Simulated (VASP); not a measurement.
# Cd3SeS2 (P6/mmm) in VASP: a series of runs

Runs on Cd3SeS2. Level: PBE. Tasks: single point, relaxation of cell and atoms.

All numbers are computed with VASP 6.6.1; they aren't measurements. Logs are shortened: lines on timing, memory, paths and dates and some standing lists are left out, and cuts for length are marked.

## Step 1: The cell of the first run

The structure is hexagonal, space group P6/mmm (No. 191). Conventional cell: a = 6.931 Å, b = 6.931 Å, c = 3.535 Å, α = 90.00°, β = 90.00°, γ = 120.00°. Cd (site symmetry mmm) has 4 S at 2.67 Å and 6 Cd at 3.47 to 3.53 Å within 3.6 Å. Within 4.6 Å of Se (site symmetry 6/mmm) lie 2 Se at 3.53 Å and 12 Cd at 3.89 Å and 6 S at 4.00 Å. Within 3.6 Å of S (site symmetry -6m2) lie 6 Cd at 2.67 Å and 2 S at 3.53 Å.

The cell was generated, and may not be a known phase.

## Step 2: Single point, PBE

File INCAR:

```
PREC = Accurate
ENCUT = 520
EDIFF = 1E-7
ISMEAR = 0
SIGMA = 0.1
LREAL = F
LASPH = T
NELM = 80
ALGO = Normal
ISIF = 2
LWAVE = F
LCHARG = F
GGA = PE
NBANDS = 36
```

File KPOINTS:

```
regular mesh
0
Gamma
  6 6 10
```

File POSCAR:

```
Cd3SeS2
1.0
    6.9309970621      0.0000000030      0.0000000000
   -3.4654985337      6.0024195278      0.0000000000
    0.0000000000      0.0000000000      3.5345484251
Cd Se S
3 1 2
Direct
    0.5000000000      0.0000000000      0.5000000000
    0.5000000000      0.5000000000      0.5000000000
    0.0000000000      0.5000000000      0.5000000000
    0.0000000000      0.0000000000      0.0000000000
    0.3333333333      0.6666666667      0.0000000000
    0.6666666667      0.3333333333      0.0000000000
```

Potentials or basis: VASP PAW PBE potentials, release 64 (Cd, Se, S).

Launch:

```bash
cat potpaw_PBE.64/Cd/POTCAR potpaw_PBE.64/Se/POTCAR potpaw_PBE.64/S/POTCAR > POTCAR
mpirun -np 1 vasp_std > vasp.out
```

OUTCAR:

```text
PREC = Accurate
   ENCUT = 520
   EDIFF = 1E-7
   ISMEAR = 0
   LREAL = F
   LASPH = T
   NELM = 80
   ISIF = 2
   GGA = PE

 ion  position               nearest neighbor table
   1  0.500  0.000  0.500-   5 2.67   6 2.67   5 2.67   6 2.67   3 3.47   3 3.47   2 3.47   2 3.47

   2  0.500  0.500  0.500-   5 2.67   6 2.67   5 2.67   6 2.67   1 3.47   1 3.47   3 3.47   3 3.47

   3  0.000  0.500  0.500-   5 2.67   6 2.67   5 2.67   6 2.67   1 3.47   1 3.47   2 3.47   2 3.47

   4  0.000  0.000  0.000-
   5  0.333  0.667  0.000-   1 2.67   1 2.67   3 2.67   3 2.67   2 2.67   2 2.67
   6  0.667  0.333  0.000-   1 2.67   1 2.67   3 2.67   3 2.67   2 2.67   2 2.67

  LATTYP: Found a hexagonal cell.
 ALAT       =     6.9309970621
 C/A-ratio  =     0.5099624763

  Lattice vectors:

 A1 = (   6.9309970621,   0.0000000030,   0.0000000000)
 A2 = (  -3.4654985337,   6.0024195278,   0.0000000000)
 A3 = (   0.0000000000,   0.0000000000,   3.5345484251)

Analysis of symmetry for initial positions (statically):
=====================================================================
 Subroutine PRICEL returns:
 Original cell was already a primitive cell.

 Routine SETGRP: Setting up the symmetry group for a
 hexagonal supercell.

 Subroutine GETGRP returns: Found 24 space group operations
 (whereof 24 operations were pure point group operations)
 out of a pool of 24 trial point group operations.

The static configuration has the point symmetry D_6h.

Analysis of symmetry for dynamics (positions and initial velocities):
=====================================================================
 Subroutine PRICEL returns:
 Original cell was already a primitive cell.

 Routine SETGRP: Setting up the symmetry group for a
 hexagonal supercell.

 Subroutine GETGRP returns: Found 24 space group operations
 (whereof 24 operations were pure point group operations)
 out of a pool of 24 trial point group operations.

The dynamic configuration has the point symmetry D_6h.

 Subroutine INISYM returns: Found 24 space group operations
 (whereof 24 operations are pure point group operations),
 and found     1 'primitive' translations

----------------------------------------------------------------------------------------

                                     Primitive cell

  volume of cell :     147.0469

  direct lattice vectors                    reciprocal lattice vectors
     6.930997062  0.000000003  0.000000000     0.144279386  0.083299742  0.000000000
    -3.465498534  6.002419528  0.000000000    -0.000000000  0.166599485  0.000000000
     0.000000000  0.000000000  3.534548425     0.000000000  0.000000000  0.282921573
[... 98 lines left out ...]
   ISIF   =      2    stress and relaxation
   ISYM   =      2    0-nonsym 1-usesym 2-fastsym
   POTIM  = 0.5000    time-step for ionic-motion
   TEBEG  =    0.0;   TEEND  =   0.0 temperature during run
   PSTRESS=    0.0 pullay stress
   NELECT =      54.0000    total number of electrons
   NUPDOWN=      -1.0000    fix difference up-down
   EMIN   =  10.00;   EMAX   =-10.00  energy-range for DOS
   EFERMI =   0.00;   METHOD = LEGACY
   ISMEAR =     0;   SIGMA  =   0.10  broadening in eV -4-tet -1-fermi 0-gaus
   EFERMI_NEDOS =   21; number of points for ismear=-14 and -15
   IALGO  =     38    algorithm
   IMIX   =      4    mixing-type and parameters
     AMIX     =   0.40;   BMIX     =  1.00
     AMIX_MAG =   1.60;   BMIX_MAG =  1.00
  volume/ion in A,a.u.               =      24.51       165.39
  Fermi-wavevector in a.u.,A,eV,Ry     =   1.172341  2.215404 18.699633  1.374384
  Thomas-Fermi vector in A             =   2.308771
   LORBIT       =      0    0 simple, 1 ext, 2 COOP (PROOUT), +10 PAW based schemes
   GGA     = PE    functional components
   LHFCALC =     F    Hartree Fock is set to
   AEXX    =    0.0000 exact exchange contribution
   IVDW    =     0    specifies the selected vdW correction
   LEPSILON=     F    determine dielectric tensor
   LRPA    =     F    only Hartree local field effects (RPA)
 non-spin polarized calculation
 Gauss-broadening in eV      SIGMA  =   0.10
  energy-cutoff  :      520.00
  volume of cell :      147.05
 maximum number of plane-waves:      4003
 NGX is ok and might be reduce to    54

 number of electron      54.0000005 magnetization

 Free energy of the ion-electron system (eV)
  ---------------------------------------------------
  ext. energy  EPLUGINS =         0.00000000
  ---------------------------------------------------
  free energy    TOTEN  =       -14.14243305 eV

  energy without entropy =      -14.13157495  energy(sigma->0) =      -14.13700400

 E-fermi :   2.4626     XC(G=0):  -9.6071

 val. band max:        2.4353831655   @ k =   0.1667  -0.0000   0.5000
 cond. band min:       2.4648982080   @ k =   0.0000   0.0000   0.5000
 fundamental gap:      0.0295150426
 Fermi energy:         2.4626154740

 k-point     1 :       0.0000    0.0000    0.0000
  band No.  band energies     occupation
      1     -11.6999      2.00000
      2     -10.8981      2.00000
      3      -8.8362      2.00000
      4      -6.7833      2.00000
      5      -6.6598      2.00000
      6      -6.6461      2.00000
[... 925 lines left out ...]
     35       8.3574      0.00000
     36       9.2713      0.00000

 [... further k-points ...]

------------------------ aborting loop because EDIFF is reached ----------------------------------------

  FORCE on cell =-STRESS in cart. coord.  units (eV):
  Direction    XX          YY          ZZ          XY          YZ          ZX
  --------------------------------------------------------------------------------------
  -------------------------------------------------------------------------------------
  Total        0.2458134      0.2458134      0.3760561     -0.0000000     -0.0000000     -0.0000000
  in kB        2.6783059      2.6783059      4.0973890     -0.0000000     -0.0000000     -0.0000000
  external PRESSURE =       3.1513336 kB  Pullay stress =       0.0000000 kB

 VOLUME and BASIS-vectors are now :
 -----------------------------------------------------------------------------
  energy-cutoff  :      520.00
  volume of cell :      147.05
      direct lattice vectors                 reciprocal lattice vectors
     6.930997062  0.000000003  0.000000000     0.144279386  0.083299742  0.000000000
    -3.465498534  6.002419528  0.000000000    -0.000000000  0.166599485  0.000000000
     0.000000000  0.000000000  3.534548425     0.000000000  0.000000000  0.282921573

 POSITION                                       TOTAL-FORCE (eV/Angst)
 -----------------------------------------------------------------------------------
      3.46550      0.00000      1.76727        -0.000000      0.000000      0.000000
      1.73275      3.00121      1.76727        -0.000000      0.000000      0.000000
     -1.73275      3.00121      1.76727        -0.000000      0.000000      0.000000
      0.00000      0.00000      0.00000        -0.000000      0.000000      0.000000
     -0.00000      4.00161      0.00000         0.000000      0.000000      0.000000
      3.46550      2.00081      0.00000         0.000000     -0.000000      0.000000
 -----------------------------------------------------------------------------------
    total drift:                                0.000000      0.000000      0.000000

  FREE ENERGIE OF THE ION-ELECTRON SYSTEM (eV)
  ---------------------------------------------------
  free  energy   TOTEN  =       -14.1424330524 eV

  energy  without entropy=      -14.1315749495  energy(sigma->0) =      -14.13700400
```

Run time: 3.1 min. Hardware: 1 thread of AMD EPYC 9R14 (Zen 4), shared host; peak memory 0.35 GiB.

Results:

```yaml
Free_energy: -14.1424 eV
Pressure: 0.3 GPa
Band_gap_on_the_k_mesh: zero (bands 27 and 28 overlap by 1.13 eV)
```

## Step 3: Relaxation of cell and atoms, PBE

This run uses another cell than the first one, of 23.20 Å³/atom.

File INCAR:

```
  ALGO = Normal
  EDIFF = 1E-7
  EDIFFG = -0.01
  ENCUT = 600
  GGA = PE
  IBRION = 2
  ISIF = 3
  ISMEAR = 0
  LASPH = True
  LCHARG = False
  LREAL = False
  LWAVE = False
  NELM = 100
  NSW = 100
  PREC = Accurate
  SIGMA = 0.1
```

File KPOINTS:

```
k-points
0
Gamma
  6 6 10
```

File POSCAR:

```
Cd3SeS2
1.0
    6.5899317100      0.0000000000      0.0000000000
   -3.2949658600      5.7070482700      0.0000000000
    0.0000000000      0.0000000000      3.7014753500
Cd Se S
3 1 2
Direct
    0.5000000000      0.0000000000      0.5000000000
    0.5000000000      0.5000000000      0.5000000000
    0.0000000000      0.5000000000      0.5000000000
    0.0000000000      0.0000000000      0.0000000000
    0.3333333300      0.6666666700      0.0000000000
    0.6666666700      0.3333333300      0.0000000000
```

Potentials or basis: VASP PAW PBE potentials, release 64 (Cd, Se, S).

Launch:

```bash
cat potpaw_PBE.64/Cd/POTCAR potpaw_PBE.64/Se/POTCAR potpaw_PBE.64/S/POTCAR > POTCAR
mpirun -np 1 vasp_std > vasp.out
```

It took 14 min on 1 thread of AMD EPYC 9R14 (Zen 4), shared host; peak memory 0.41 GiB.

Results (log left out):

- Free energy: -14.1403 eV
- Relaxed volume: 24.66 Å³/atom
- Relaxed cell: a = 6.945 Å, b = 6.945 Å, c = 3.541 Å, α = 90.00°, β = 90.00°, γ = 120.00°
- Space group after relaxing (to 0.1 Å): P6/mmm (No. 191)
- Energy gained by relaxing: 44.5 meV/atom
- Ionic steps: 6
- Pressure after relaxing: 0.0 GPa
- Band gap on the k mesh: zero (bands 27 and 28 overlap by 1.11 eV)

Step by step:
| step | energy change (eV) | largest force (eV/Å) | pressure (GPa) | volume (Å³) |
| --- | --- | --- | --- | --- |
| 1 | 0.0000 | 0.0000 | 2.20 | 139.21 |
| 2 | -0.2181 | 0.0000 | 0.25 | 145.61 |
| 3 | -0.2593 | 0.0000 | -0.84 | 150.23 |
| 4 | -0.2594 | 0.0000 | -0.78 | 149.92 |
| 5 | -0.2666 | 0.0000 | 0.21 | 147.38 |
| 6 | -0.2673 | 0.0000 | -0.01 | 147.93 |

Final structure:
```xyz
6
Lattice="6.9454 0.0000 0.0000 -3.4727 6.0149 0.0000 0.0000 0.0000 3.5411" Properties=species:S:1:pos:R:3 pbc="T T T"
Cd    3.4727    0.0000    1.7706
Cd    1.7364    3.0075    1.7706
Cd   -1.7364    3.0075    1.7706
Se    0.0000    0.0000    0.0000
S     0.0000    4.0099    0.0000
S     3.4727    2.0050    0.0000
```

Levels at points of the mesh, in eV from the Fermi level:
| k point | band 24 | band 25 | band 26 | band 27 | band 28 | band 29 | band 30 | band 31 |
| --- | --- | --- | --- | --- | --- | --- | --- | --- |
| (0.00, 0.00, 0.00) | -1.14 | -1.04 | -1.04 | -0.89 | 1.22 | 3.30 | 3.62 | 3.62 |
| (0.50, 0.00, 0.00) | -1.51 | -1.25 | -1.00 | 0.86 | 1.18 | 1.22 | 2.57 | 3.07 |
| (0.00, 0.00, 0.50) | -1.78 | -1.78 | -0.35 | -0.35 | 0.00 | 0.00 | 1.69 | 1.69 |
| (0.50, 0.00, 0.50) | -2.42 | -1.55 | -0.81 | -0.29 | -0.13 | 0.51 | 1.63 | 3.91 |

The gap in the log of VASP goes by the Fermi energy; the results here count the filled bands.